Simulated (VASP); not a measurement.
# SrWI (P4/nmm) in VASP: single point with PBE

Aim: the single point of SrWI with PBE.

All numbers are computed with VASP 6.6.1; they aren't measurements. Logs are shortened: lines on timing, memory, paths and dates and some standing lists are left out, and cuts for length are marked.

## 1. The cell of the first run

The structure is tetragonal, space group P4/nmm (No. 129). Conventional cell: a = 4.601 Å, b = 4.601 Å, c = 8.894 Å, α = 90.00°, β = 90.00°, γ = 90.00°. Sr (site symmetry 4mm) has 4 W at 2.91 Å and 4 I at 3.37 Å within 3.8 Å. W (site symmetry -4m2) has 4 Sr at 2.91 Å and 4 W at 3.25 Å and 4 I at 3.52 Å within 3.8 Å. I (site symmetry 4mm) has 6 Sr at 3.37 to 4.45 Å and 4 W at 3.52 Å and 8 I at 4.60 to 4.82 Å within 4.9 Å.

## 2. Single point, PBE

Contents of POSCAR:

```
SrWI
1.0
    4.6005890000      0.0000000000      0.0000000000
    0.0000000000      4.6005890000      0.0000000000
    0.0000000000      0.0000000000      8.8938410000
Sr W I
2 2 2
Direct
    0.0000000000      0.5000000000      0.2000000000
    0.5000000000      0.0000000000      0.8000000000
    0.0000000000      0.0000000000      0.0000000000
    0.5000000000      0.5000000000      0.0000000000
    0.0000000000      0.5000000000      0.7000000000
    0.5000000000      0.0000000000      0.3000000000
```

Contents of INCAR.step1:

```
  PREC = Accurate
  ENCUT = 520
  EDIFF = 1E-7
  ISMEAR = -1
  SIGMA = 0.1
  LREAL = F
  LASPH = T
  NELM = 100
  ALGO = Normal
  ISIF = 2
  LWAVE = F
  LCHARG = T
  LMAXMIX = 4
  GGA = PE
  NBANDS = 40
```

Contents of KPOINTS.step1:

```
Automatic mesh
0
Gamma
  7 7 4
```

Contents of INCAR.step2:

```
  PREC = Accurate
  ENCUT = 520
  EDIFF = 1E-7
  ISMEAR = -5
  SIGMA = 0.1
  LREAL = F
  LASPH = T
  NELM = 100
  ALGO = Normal
  ISIF = 2
  LWAVE = F
  LCHARG = F
  LMAXMIX = 4
  GGA = PE
  LORBIT = 11
  NEDOS = 2001
  ICHARG = 11
```

Contents of KPOINTS.step2:

```
Automatic mesh
0
Gamma
  11 11 6
```

Potentials or basis: VASP PAW PBE potentials, release 64 (Sr_sv, W_sv, I).

Run with:

```bash
cat potpaw_PBE.64/Sr_sv/POTCAR potpaw_PBE.64/W_sv/POTCAR potpaw_PBE.64/I/POTCAR > POTCAR
cp INCAR.step1 INCAR
cp KPOINTS.step1 KPOINTS
mpirun -np 1 vasp_std > vasp.out
cp INCAR.step2 INCAR
cp KPOINTS.step2 KPOINTS
mpirun -np 1 vasp_std > vasp.out
```

OUTCAR:

```text
PREC = Accurate
   ENCUT = 520
   EDIFF = 1E-7
   ISMEAR = -5
   LREAL = F
   LASPH = T
   NELM = 100
   ISIF = 2
   GGA = PE
   LORBIT = 11
   ICHARG = 11

 ion  position               nearest neighbor table
   1  0.000  0.500  0.200-   3 2.91   4 2.91   3 2.91   4 2.91   6 3.37   6 3.37   6 3.37   6 3.37
                             2 4.82   2 4.82   2 4.82   2 4.82
   2  0.500  0.000  0.800-   3 2.91   4 2.91   4 2.91   3 2.91   5 3.37   5 3.37   5 3.37   5 3.37
                             1 4.82   1 4.82   1 4.82   1 4.82
   3  0.000  0.000  0.000-   1 2.91   2 2.91   1 2.91   2 2.91   4 3.25   4 3.25   4 3.25   4 3.25
                             5 3.52   6 3.52   6 3.52   5 3.52
   4  0.500  0.500  0.000-   1 2.91   2 2.91   2 2.91   1 2.91   3 3.25   3 3.25   3 3.25   3 3.25
                             5 3.52   6 3.52   5 3.52   6 3.52
   5  0.000  0.500  0.700-   2 3.37   2 3.37   2 3.37   2 3.37   3 3.52   4 3.52   4 3.52   3 3.52

   6  0.500  0.000  0.300-   1 3.37   1 3.37   1 3.37   1 3.37   4 3.52   4 3.52   3 3.52   3 3.52

  LATTYP: Found a simple tetragonal cell.
 ALAT       =     4.6005890000
 C/A-ratio  =     1.9331961625

  Lattice vectors:

 A1 = (   4.6005890000,   0.0000000000,   0.0000000000)
 A2 = (   0.0000000000,   4.6005890000,   0.0000000000)
 A3 = (   0.0000000000,   0.0000000000,   8.8938410000)

Analysis of symmetry for initial positions (statically):
=====================================================================
 Subroutine PRICEL returns:
 Original cell was already a primitive cell.

 Routine SETGRP: Setting up the symmetry group for a
 simple tetragonal supercell.

 Subroutine GETGRP returns: Found 16 space group operations
 (whereof  8 operations were pure point group operations)
 out of a pool of 16 trial point group operations.

The static configuration has the point symmetry D_2d.
 The point group associated with its full space group is D_4h.

Analysis of symmetry for dynamics (positions and initial velocities):
=====================================================================
 Subroutine PRICEL returns:
 Original cell was already a primitive cell.

 Routine SETGRP: Setting up the symmetry group for a
 simple tetragonal supercell.

 Subroutine GETGRP returns: Found 16 space group operations
 (whereof  8 operations were pure point group operations)
 out of a pool of 16 trial point group operations.

The dynamic configuration has the point symmetry D_2d.
 The point group associated with its full space group is D_4h.

 Subroutine INISYM returns: Found 16 space group operations
 (whereof  8 operations are pure point group operations),
 and found     1 'primitive' translations

----------------------------------------------------------------------------------------

                                     Primitive cell

  volume of cell :     188.2419

  direct lattice vectors                    reciprocal lattice vectors
     4.600589000  0.000000000  0.000000000     0.217363472  0.000000000  0.000000000
     0.000000000  4.600589000  0.000000000     0.000000000  0.217363472  0.000000000
     0.000000000  0.000000000  8.893841000     0.000000000  0.000000000  0.112437360

  length of vectors
     4.600589000  4.600589000  8.893841000     0.217363472  0.217363472  0.112437360

  position of ions in fractional coordinates (direct lattice)
     0.000000000  0.500000000  0.200000000
     0.500000000  0.000000000  0.800000000
     0.000000000  0.000000000  0.000000000
     0.500000000  0.500000000  0.000000000
     0.000000000  0.500000000  0.700000000
     0.500000000  0.000000000  0.300000000

  ion indices of the primitive-cell ions
   primitive index   ion index
                 1           1
                 2           2
                 3           3
                 4           4
                 5           5
                 6           6

----------------------------------------------------------------------------------------

 KPOINTS: Automatic mesh

Automatic generation of k-mesh.
 Grid dimensions read from file:
 generate k-points for:   11   11    6

 Generating k-lattice:

  Cartesian coordinates                     Fractional coordinates (reciprocal lattice)
     0.019760316  0.000000000  0.000000000     0.090909091  0.000000000  0.000000000
     0.000000000  0.019760316  0.000000000     0.000000000  0.090909091  0.000000000
     0.000000000  0.000000000  0.018739560     0.000000000  0.000000000  0.166666667

  Length of vectors
     0.019760316  0.019760316  0.018739560

  Shift w.r.t. Gamma in fractional coordinates (k-lattice)
     0.000000000  0.000000000  0.000000000

 TETIRR: Found   1083 inequivalent tetrahedra from     4356

 Subroutine IBZKPT returns following result:
 ===========================================

 Found     84 irreducible k-points:

 Following reciprocal coordinates:
            Coordinates               Weight
  0.000000  0.000000  0.000000      1.000000
  0.090909  0.000000  0.000000      4.000000
  0.181818  0.000000  0.000000      4.000000
  0.272727  0.000000  0.000000      4.000000
  0.363636  0.000000  0.000000      4.000000
  0.454545  0.000000  0.000000      4.000000
[... 16 lines left out ...]
  0.090909  0.000000  0.166667      8.000000
  0.181818  0.000000  0.166667      8.000000
 [... further k-points ...]
   k-points           NKPTS =     84   k-points in BZ     NKDIM =     84   number of bands    NBANDS=     37
   number of dos      NEDOS =   2001   number of ions     NIONS =      6
   total plane-waves  NPLWV =  90720
   dimension x,y,z NGX =    36 NGY =   36 NGZ =   70
   dimension x,y,z NGXF=    72 NGYF=   72 NGZF=  140
   ions per type =               2   2   2
   NGX,Y,Z   is equivalent  to a cutoff of  13.01, 13.01, 13.08 a.u.
   NGXF,Y,Z  is equivalent  to a cutoff of  26.02, 26.02, 26.17 a.u.
 SYSTEM =  unknown system
   PREC   = accura    normal or accurate (medium, high low for compatibility)
   ISTART =      0    job   : 0-new  1-cont  2-samecut
   ICHARG =     11    charge: 1-file 2-atom 10-const
   ISPIN  =      1    spin polarized calculation?
   LNONCOLLINEAR =      F non collinear calculations
   LSORBIT =      F    spin-orbit coupling
   LASPH  =      T    aspherical Exc in radial PAW
   ENCUT  =  520.0 eV  38.22 Ry    6.18 a.u.   8.55  8.55 16.54*2*pi/ulx,y,z
   NELM   =    100;   NELMIN=  2; NELMDL=  0     # of ELM steps
   EDIFF  = 0.1E-06   stopping-criterion for ELM
   LREAL  =      F    real-space projection
   EDIFFG = 0.1E-05   stopping-criterion for IOM
   NSW    =      0    number of steps for IOM
   IBRION =     -1    ionic relax: 0-MD 1-quasi-New 2-CG
   NFREE  =      0    steps in history (QN), initial steepest desc. (CG)
   ISIF   =      2    stress and relaxation
   ISYM   =      2    0-nonsym 1-usesym 2-fastsym
   POTIM  = 0.5000    time-step for ionic-motion
   TEBEG  =    0.0;   TEEND  =   0.0 temperature during run
   PSTRESS=    0.0 pullay stress
   NELECT =      62.0000    total number of electrons
   NUPDOWN=      -1.0000    fix difference up-down
   EMIN   =  10.00;   EMAX   =-10.00  energy-range for DOS
   EFERMI =   0.00;   METHOD = LEGACY
   ISMEAR =    -5;   SIGMA  =   0.10  broadening in eV -4-tet -1-fermi 0-gaus
   EFERMI_NEDOS =   21; number of points for ismear=-14 and -15
   IALGO  =     38    algorithm
   IMIX   =      4    mixing-type and parameters
     AMIX     =   0.40;   BMIX     =  1.00
     AMIX_MAG =   1.60;   BMIX_MAG =  1.00
  volume/ion in A,a.u.               =      31.37       211.72
  Fermi-wavevector in a.u.,A,eV,Ry     =   1.130577  2.136480 17.391013  1.278203
  Thomas-Fermi vector in A             =   2.267273
   LORBIT       =     11    0 simple, 1 ext, 2 COOP (PROOUT), +10 PAW based schemes
   GGA     = PE    functional components
   LHFCALC =     F    Hartree Fock is set to
   AEXX    =    0.0000 exact exchange contribution
   IVDW    =     0    specifies the selected vdW correction
   LEPSILON=     F    determine dielectric tensor
   LRPA    =     F    only Hartree local field effects (RPA)
 non-spin polarized calculation
 Fermi weights with tetrahedron method with Bloechl corrections
  energy-cutoff  :      520.00
  volume of cell :      188.24
 maximum number of plane-waves:      5095
 NGX is ok and might be reduce to    36

 number of electron      62.0000003 magnetization

 Free energy of the ion-electron system (eV)
  ---------------------------------------------------
  ext. energy  EPLUGINS =         0.00000000
  ---------------------------------------------------
  free energy    TOTEN  =       -24.60620142 eV

  energy without entropy =      -24.60620142  energy(sigma->0) =      -24.60620142

 E-fermi :   4.7325     XC(G=0):  -9.2348

 val. band max:        4.8306007387   @ k =   0.2727   0.0000   0.0000
 cond. band min:       4.6966887945   @ k =   0.3636   0.0000   0.5000
 fundamental gap:     -0.1339119442
 Fermi energy:         4.7325435525

 k-point     1 :       0.0000    0.0000    0.0000
  band No.  band energies     occupation
      1     -69.0017      2.00000
      2     -68.9902      2.00000
      3     -33.2867      2.00000
      4     -33.2867      2.00000
      5     -33.2581      2.00000
      6     -33.2081      2.00000
[... 29 lines left out ...]
     36       6.7451      0.00000
     37       6.8028      0.00000

 k-point     2 :       0.0909    0.0000    0.0000
  band No.  band energies     occupation
      1     -69.0015      2.00000
      2     -68.9905      2.00000
      3     -33.2848      2.00000
      4     -33.2837      2.00000
      5     -33.2564      2.00000
      6     -33.2088      2.00000
[... 29 lines left out ...]
     36       6.4556      0.00000
     37       6.7653      0.00000

 k-point     3 :       0.1818    0.0000    0.0000
  band No.  band energies     occupation
      1     -69.0008      2.00000
      2     -68.9911      2.00000
      3     -33.2790      2.00000
      4     -33.2752      2.00000
      5     -33.2518      2.00000
      6     -33.2109      2.00000
[... 29 lines left out ...]
     36       5.9552      0.00000
     37       6.6976      0.00000

 k-point     4 :       0.2727    0.0000    0.0000
  band No.  band energies     occupation
      1     -68.9997      2.00000
      2     -68.9922      2.00000
      3     -33.2692      2.00000
      4     -33.2616      2.00000
      5     -33.2449      2.00000
      6     -33.2147      2.00000
[... 29 lines left out ...]
     36       5.6131      0.00000
     37       6.7719      0.00000
[... 683 lines left out ...]
      1     -69.0017      2.00000
      2     -68.9902      2.00000
      3     -33.2867      2.00000
      4     -33.2867      2.00000
      5     -33.2581      2.00000
      6     -33.2080      2.00000
[... 29 lines left out ...]
     36       6.7867      0.00000
     37       6.7990      0.00000

 k-point    23 :       0.0909    0.0000    0.1667
  band No.  band energies     occupation
      1     -69.0014      2.00000
      2     -68.9905      2.00000
      3     -33.2848      2.00000
      4     -33.2837      2.00000
      5     -33.2564      2.00000
      6     -33.2088      2.00000
[... 29 lines left out ...]
     36       6.4901      0.00000
     37       6.7490      0.00000

 k-point    24 :       0.1818    0.0000    0.1667
  band No.  band energies     occupation
      1     -69.0008      2.00000
      2     -68.9911      2.00000
      3     -33.2790      2.00000
      4     -33.2752      2.00000
      5     -33.2518      2.00000
      6     -33.2109      2.00000
[... 29 lines left out ...]
     36       5.9500      0.00000
     37       6.6812      0.00000

 [... further k-points ...]

------------------------ aborting loop because EDIFF is reached ----------------------------------------

  FORCE on cell =-STRESS in cart. coord.  units (eV):
  Direction    XX          YY          ZZ          XY          YZ          ZX
  --------------------------------------------------------------------------------------
  -------------------------------------------------------------------------------------
  Total       -2.0072590     -2.0072590     16.5694370      0.0000000      0.0000000      0.0000000
  in kB      -17.0843228    -17.0843228    141.0269454      0.0000000      0.0000000      0.0000000
  external PRESSURE =      35.6194333 kB  Pullay stress =       0.0000000 kB

 VOLUME and BASIS-vectors are now :
 -----------------------------------------------------------------------------
  energy-cutoff  :      520.00
  volume of cell :      188.24
      direct lattice vectors                 reciprocal lattice vectors
     4.600589000  0.000000000  0.000000000     0.217363472  0.000000000  0.000000000
     0.000000000  4.600589000  0.000000000     0.000000000  0.217363472  0.000000000
     0.000000000  0.000000000  8.893841000     0.000000000  0.000000000  0.112437360

 POSITION                                       TOTAL-FORCE (eV/Angst)
 -----------------------------------------------------------------------------------
      0.00000      2.30029      1.77877         0.000000      0.000000      4.234281
      2.30029      0.00000      7.11507        -0.000000      0.000000     -4.234281
      0.00000      0.00000      0.00000         0.000000      0.000000      0.000000
      2.30029      2.30029      0.00000        -0.000000     -0.000000      0.000000
      0.00000      2.30029      6.22569         0.000000      0.000000     -0.432633
      2.30029      0.00000      2.66815         0.000000     -0.000000      0.432633
 -----------------------------------------------------------------------------------
    total drift:                                0.000000      0.000000     -0.000000

  FREE ENERGIE OF THE ION-ELECTRON SYSTEM (eV)
  ---------------------------------------------------
  free  energy   TOTEN  =       -24.6062014243 eV

  energy  without entropy=      -24.6062014243  energy(sigma->0) =      -24.60620142

 total charge

# of ion       s       p       d       tot
------------------------------------------
    1        2.059   5.762   0.420   8.241
    2        2.059   5.762   0.420   8.241
    3        2.442   6.051   3.376  11.870
    4        2.442   6.051   3.376  11.870
    5        1.513   2.732   0.030   4.275
    6        1.513   2.732   0.030   4.275
--------------------------------------------------
tot         12.029  29.090   7.651  48.771
```

Run time: 20 min. Hardware: 1 thread of Intel Xeon 8481C, shared host; peak memory 0.66 GiB.

What came out:

```
Valence electrons inside the program's atomic spheres : Sr 8.24; W 11.87; I 4.28
```

Caveat: spin-orbit coupling is left out, which moves the levels of the heavy elements.
